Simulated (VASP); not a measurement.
# K3HF4 (I-43m) in VASP: single point with PBE

Aim: the single point of K3HF4 with PBE.

Everything below comes from runs of VASP 6.6.1. Logs are shortened: lines on timing, memory, paths and dates and some standing lists are left out, and cuts for length are marked.

## Step 1: The cell of the first run

It takes space group I-43m (No. 217, cubic). The conventional cell has a = 6.322 Å, b = 6.322 Å, c = 6.322 Å, α = 90.00°, β = 90.00°, γ = 90.00°. K (site symmetry -42m) has 8 F at 2.59 to 3.27 Å and 4 K at 3.16 Å and 2 H at 3.16 Å within 3.4 Å. Within 2.2 Å of H (site symmetry -43m) lie 4 F at 1.64 Å. Within 2.2 Å of F (site symmetry 3m) lie 1 H at 1.64 Å.

The cell was generated, and may not be a known phase.

## Step 2: Single point, PBE

INCAR reads:

```
SYSTEM = K3HF4
  PREC = Accurate
  ENCUT = 600
  EDIFF = 1E-6
  ISMEAR = 0
  SIGMA = 0.15
  LREAL = .FALSE.
  LASPH = .TRUE.
  NELM = 120
  ALGO = Normal
  ISIF = 2
  LWAVE = .FALSE.
  LCHARG = .TRUE.
  GGA = PE
  LELF = .TRUE.
  LVHAR = .TRUE.
  NBANDS = 38
  GGA_COMPAT = .FALSE.
```

KPOINTS reads:

```
Automatic mesh
0
G
  3 3 3
  0 0 0
```

POSCAR reads:

```
K3HF4
1.0
   -3.1612253098      3.1612253098      3.1612253098
    3.1612253098     -3.1612253098      3.1612253098
    3.1612253098      3.1612253098     -3.1612253098
K H F
3 1 4
Direct
    0.0000000000      0.5000000000      0.5000000000
    0.5000000000      0.0000000000      0.5000000000
    0.5000000000      0.5000000000      0.0000000000
    0.0000000000      0.0000000000      0.0000000000
    0.2996838291      0.0000000000      0.0000000000
    0.0000000000      0.2996838291      0.0000000000
    0.0000000000      0.0000000000      0.2996838291
    0.7003161709      0.7003161709      0.7003161709
```

Potentials or basis: VASP PAW PBE potentials, release 64 (K_sv, H, F).

Launch:

```sh
> cat potpaw_PBE.64/K_sv/POTCAR potpaw_PBE.64/H/POTCAR potpaw_PBE.64/F/POTCAR > POTCAR
> mpirun -np 1 vasp_std > vasp.out
```

OUTCAR:

```text
SYSTEM = K3HF4
   PREC = Accurate
   ENCUT = 600
   EDIFF = 1E-6
   ISMEAR = 0
   LREAL = .FALSE.
   LASPH = .TRUE.
   NELM = 120
   ISIF = 2
   GGA = PE

 ion  position               nearest neighbor table
   1  0.000  0.500  0.500-   5 2.59   8 2.59   6 2.59   7 2.59   2 3.16   3 3.16   3 3.16   2 3.16

   2  0.500  0.000  0.500-   6 2.59   8 2.59   5 2.59   7 2.59   1 3.16   3 3.16   3 3.16   1 3.16

   3  0.500  0.500  0.000-   7 2.59   8 2.59   5 2.59   6 2.59   1 3.16   2 3.16   2 3.16   1 3.16

   4  0.000  0.000  0.000-
   5  0.300  0.000  0.000-   2 2.59   3 2.59   1 2.59
   6  0.000  0.300  0.000-   1 2.59   3 2.59   2 2.59
   7  0.000  0.000  0.300-   1 2.59   2 2.59   3 2.59
   8  0.700  0.700  0.700-   1 2.59   2 2.59   3 2.59

  LATTYP: Found a body centered cubic cell.
 ALAT       =     6.3224506196

  Lattice vectors:

 A1 = (  -3.1612253098,   3.1612253098,   3.1612253098)
 A2 = (   3.1612253098,  -3.1612253098,   3.1612253098)
 A3 = (   3.1612253098,   3.1612253098,  -3.1612253098)

Analysis of symmetry for initial positions (statically):
=====================================================================
 Subroutine PRICEL returns:
 Original cell was already a primitive cell.

 Routine SETGRP: Setting up the symmetry group for a
 body centered cubic supercell.

 Subroutine GETGRP returns: Found 24 space group operations
 (whereof 24 operations were pure point group operations)
 out of a pool of 48 trial point group operations.

The static configuration has the point symmetry T_d .

Analysis of symmetry for dynamics (positions and initial velocities):
=====================================================================
 Subroutine PRICEL returns:
 Original cell was already a primitive cell.

 Routine SETGRP: Setting up the symmetry group for a
 body centered cubic supercell.

 Subroutine GETGRP returns: Found 24 space group operations
 (whereof 24 operations were pure point group operations)
 out of a pool of 48 trial point group operations.

The dynamic configuration has the point symmetry T_d .

 Subroutine INISYM returns: Found 24 space group operations
 (whereof 24 operations are pure point group operations),
 and found     1 'primitive' translations

----------------------------------------------------------------------------------------

                                     Primitive cell

  volume of cell :     126.3649

  direct lattice vectors                    reciprocal lattice vectors
    -3.161225310  3.161225310  3.161225310     0.000000000  0.158166518  0.158166518
     3.161225310 -3.161225310  3.161225310     0.158166518  0.000000000  0.158166518
     3.161225310  3.161225310 -3.161225310     0.158166518  0.158166518  0.000000000

  length of vectors
     5.475402851  5.475402851  5.475402851     0.223681235  0.223681235  0.223681235

  position of ions in fractional coordinates (direct lattice)
     0.000000000  0.500000000  0.500000000
     0.500000000  0.000000000  0.500000000
     0.500000000  0.500000000  0.000000000
     0.000000000  0.000000000  0.000000000
     0.299683829  0.000000000  0.000000000
     0.000000000  0.299683829  0.000000000
     0.000000000  0.000000000  0.299683829
     0.700316171  0.700316171  0.700316171

  ion indices of the primitive-cell ions
   primitive index   ion index
                 1           1
                 2           2
                 3           3
                 4           4
                 5           5
                 6           6
                 7           7
                 8           8

----------------------------------------------------------------------------------------

 KPOINTS: Automatic mesh

Automatic generation of k-mesh.
 Grid dimensions read from file:
 generate k-points for:    3    3    3

 Generating k-lattice:

  Cartesian coordinates                     Fractional coordinates (reciprocal lattice)
     0.000000000  0.052722173  0.052722173     0.333333333  0.000000000  0.000000000
     0.052722173  0.000000000  0.052722173     0.000000000  0.333333333  0.000000000
     0.052722173  0.052722173  0.000000000     0.000000000  0.000000000  0.333333333

  Length of vectors
     0.074560412  0.074560412  0.074560412

  Shift w.r.t. Gamma in fractional coordinates (k-lattice)
     0.000000000  0.000000000  0.000000000

 Subroutine IBZKPT returns following result:
 ===========================================

 Found      4 irreducible k-points:

 Following reciprocal coordinates:
            Coordinates               Weight
  0.000000  0.000000  0.000000      1.000000
  0.333333  0.000000  0.000000     12.000000
  0.333333  0.333333  0.000000      8.000000
 -0.333333  0.333333  0.333333      6.000000
   k-points           NKPTS =      4   k-points in BZ     NKDIM =      4   number of bands    NBANDS=     38
   number of dos      NEDOS =    301   number of ions     NIONS =      8
   total plane-waves  NPLWV = 110592
   dimension x,y,z NGX =    48 NGY =   48 NGZ =   48
   dimension x,y,z NGXF=    96 NGYF=   96 NGZF=   96
   ions per type =               3   1   4
   NGX,Y,Z   is equivalent  to a cutoff of  14.57, 14.57, 14.57 a.u.
   NGXF,Y,Z  is equivalent  to a cutoff of  29.15, 29.15, 29.15 a.u.
 SYSTEM =  K3HF4
   PREC   = accura    normal or accurate (medium, high low for compatibility)
   ISTART =      0    job   : 0-new  1-cont  2-samecut
   ICHARG =      2    charge: 1-file 2-atom 10-const
   ISPIN  =      1    spin polarized calculation?
   LNONCOLLINEAR =      F non collinear calculations
   LSORBIT =      F    spin-orbit coupling
   LASPH  =      T    aspherical Exc in radial PAW
   ENCUT  =  600.0 eV  44.10 Ry    6.64 a.u.  10.94 10.94 10.94*2*pi/ulx,y,z
   NELM   =    120;   NELMIN=  2; NELMDL= -5     # of ELM steps
   EDIFF  = 0.1E-05   stopping-criterion for ELM
   LREAL  =      F    real-space projection
   EDIFFG = 0.1E-04   stopping-criterion for IOM
   NSW    =      0    number of steps for IOM
   IBRION =     -1    ionic relax: 0-MD 1-quasi-New 2-CG
   NFREE  =      0    steps in history (QN), initial steepest desc. (CG)
   ISIF   =      2    stress and relaxation
   ISYM   =      2    0-nonsym 1-usesym 2-fastsym
   POTIM  = 0.5000    time-step for ionic-motion
   TEBEG  =    0.0;   TEEND  =   0.0 temperature during run
   PSTRESS=    0.0 pullay stress
   NELECT =      56.0000    total number of electrons
   NUPDOWN=      -1.0000    fix difference up-down
   EMIN   =  10.00;   EMAX   =-10.00  energy-range for DOS
   EFERMI =   0.00;   METHOD = LEGACY
   ISMEAR =     0;   SIGMA  =   0.15  broadening in eV -4-tet -1-fermi 0-gaus
   EFERMI_NEDOS =   21; number of points for ismear=-14 and -15
   IALGO  =     38    algorithm
   IMIX   =      4    mixing-type and parameters
     AMIX     =   0.40;   BMIX     =  1.00
     AMIX_MAG =   1.60;   BMIX_MAG =  1.00
  volume/ion in A,a.u.               =      15.80       106.59
  Fermi-wavevector in a.u.,A,eV,Ry     =   1.248136  2.358636 21.195762  1.557845
  Thomas-Fermi vector in A             =   2.382237
   LORBIT       =      0    0 simple, 1 ext, 2 COOP (PROOUT), +10 PAW based schemes
   GGA     = PE    functional components
   LHFCALC =     F    Hartree Fock is set to
   AEXX    =    0.0000 exact exchange contribution
   IVDW    =     0    specifies the selected vdW correction
   LEPSILON=     F    determine dielectric tensor
   LRPA    =     F    only Hartree local field effects (RPA)
 non-spin polarized calculation
 Gauss-broadening in eV      SIGMA  =   0.15
  energy-cutoff  :      600.00
  volume of cell :      126.36
 maximum number of plane-waves:      4244
 NGX is ok and might be reduce to    48
   NGX = 21   NGY = 21   NGZ = 21

 number of electron      56.0000008 magnetization

 Free energy of the ion-electron system (eV)
  ---------------------------------------------------
  ext. energy  EPLUGINS =         0.00000000
  ---------------------------------------------------
  free energy    TOTEN  =       -30.45691977 eV

  energy without entropy =      -30.45691977  energy(sigma->0) =      -30.45691977

 E-fermi :  -1.5631     XC(G=0):  -8.6822

 val. band max:       -2.2888469080   @ k =   0.0000   0.0000   0.0000
 cond. band min:       2.9358614528   @ k =   0.0000   0.0000   0.0000
 fundamental gap:      5.2247083608
 Fermi energy:        -1.5631044044

 k-point     1 :       0.0000    0.0000    0.0000
  band No.  band energies     occupation
      1     -29.5068      2.00000
      2     -29.2717      2.00000
      3     -29.2717      2.00000
      4     -21.7542      2.00000
      5     -21.3404      2.00000
      6     -21.3404      2.00000
[... 30 lines left out ...]
     37       9.6970      0.00000
     38       9.6970      0.00000

 k-point     2 :       0.3333    0.0000    0.0000
  band No.  band energies     occupation
      1     -29.4531      2.00000
      2     -29.3206      2.00000
      3     -29.2764      2.00000
      4     -21.7840      2.00000
      5     -21.3547      2.00000
      6     -21.3365      2.00000
[... 30 lines left out ...]
     37       8.5958      0.00000
     38       8.7161      0.00000

 k-point     3 :       0.3333    0.3333    0.0000
  band No.  band energies     occupation
      1     -29.3841      2.00000
      2     -29.3841      2.00000
      3     -29.2818      2.00000
      4     -21.8002      2.00000
      5     -21.3413      2.00000
      6     -21.3413      2.00000
[... 30 lines left out ...]
     37       7.9070      0.00000
     38       7.9070      0.00000

 k-point     4 :      -0.3333    0.3333    0.3333
  band No.  band energies     occupation
      1     -29.4317      2.00000
      2     -29.3780      2.00000
      3     -29.2368      2.00000
      4     -21.7453      2.00000
      5     -21.3710      2.00000
      6     -21.3710      2.00000
[... 30 lines left out ...]
     37       8.0111      0.00000
     38       8.0111      0.00000

------------------------ aborting loop because EDIFF is reached ----------------------------------------

  FORCE on cell =-STRESS in cart. coord.  units (eV):
  Direction    XX          YY          ZZ          XY          YZ          ZX
  --------------------------------------------------------------------------------------
  -------------------------------------------------------------------------------------
  Total       -0.4253105     -0.4253105     -0.4253105     -0.0000000      0.0000000     -0.0000000
  in kB       -5.3925025     -5.3925025     -5.3925025     -0.0000000      0.0000000     -0.0000000
  external PRESSURE =      -5.3925025 kB  Pullay stress =       0.0000000 kB

 VOLUME and BASIS-vectors are now :
 -----------------------------------------------------------------------------
  energy-cutoff  :      600.00
  volume of cell :      126.36
      direct lattice vectors                 reciprocal lattice vectors
    -3.161225310  3.161225310  3.161225310     0.000000000  0.158166518  0.158166518
     3.161225310 -3.161225310  3.161225310     0.158166518  0.000000000  0.158166518
     3.161225310  3.161225310 -3.161225310     0.158166518  0.158166518  0.000000000

 POSITION                                       TOTAL-FORCE (eV/Angst)
 -----------------------------------------------------------------------------------
      3.16123      0.00000      0.00000         0.000000     -0.000000      0.000000
      0.00000      3.16123      0.00000         0.000000     -0.000000      0.000000
      0.00000      0.00000      3.16123         0.000000     -0.000000      0.000000
      0.00000      0.00000      0.00000         0.000000     -0.000000      0.000000
     -0.94737      0.94737      0.94737         0.020548     -0.020548     -0.020548
      0.94737     -0.94737      0.94737        -0.020548      0.020548     -0.020548
      0.94737      0.94737     -0.94737        -0.020548     -0.020548      0.020548
      2.21386      2.21386      2.21386         0.020548      0.020548      0.020548
 -----------------------------------------------------------------------------------
    total drift:                               -0.000000     -0.000000      0.000000

  FREE ENERGIE OF THE ION-ELECTRON SYSTEM (eV)
  ---------------------------------------------------
  free  energy   TOTEN  =       -30.4569197716 eV

  energy  without entropy=      -30.4569197716  energy(sigma->0) =      -30.45691977
```

Wall time 92 s (1 thread of Intel Xeon 8481C, shared host); peak memory 0.32 GiB.

Results:

| Item | Value |
| --- | --- |
| Free energy | -30.4569 eV |
| Pressure | -0.5 GPa |
| Largest force | 0.036 eV/Å |
| Band gap on the k mesh | 5.22 eV |

Forces in eV/Å, atoms in the order of the input:
```
K    0.000  0.000  0.000
K    0.000  0.000  0.000
K    0.000  0.000  0.000
H    0.000  0.000  0.000
F    0.021 -0.021 -0.021
F   -0.021  0.021 -0.021
F   -0.021 -0.021  0.021
F    0.021  0.021  0.021
```

Caveat: the k points lie up to 0.47 Å⁻¹ apart.
